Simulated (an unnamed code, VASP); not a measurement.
**Si: VASP beside the unnamed code**

```
Si
1.0
     1.34658    0.77745    6.69311
    -1.34658    0.77745    6.69311
     0.00000   -1.55490    6.69311
Si
3
Direct
  0.00000 0.00000 0.00000
  0.22244 0.22244 0.22244
  0.77756 0.77756 0.77756
```

Alike in both runs: functional PBEsol; k mesh 21 × 21 × 21; occupations gaussian, width 0.1 eV; no spin polarisation.

The unnamed code relaxed the structure, and its values are those at the end. VASP's run is a single point on that final structure, the one shown.

```csv
,VASP,unnamed code
version,VASP 6.6.1,unnamed code
potentials or method,"VASP PAW PBE potentials, release 64 (Si)","scalar-relativistic, plane waves, PAW"
plane-wave cutoff (eV),520,420
valence electrons in the cell,12,12
```

The unnamed code gave:

- gap on the k mesh at the Fermi level (eV): none
- pressure (GPa): 0.0

Q: Which values does VASP return?

A: gap on the k mesh at the Fermi level (eV): none; pressure (GPa): 0.1.

VASP's potentials were made for PBE, not for PBEsol. A gap of «none» marks a metal or a gap that the smearing closes.
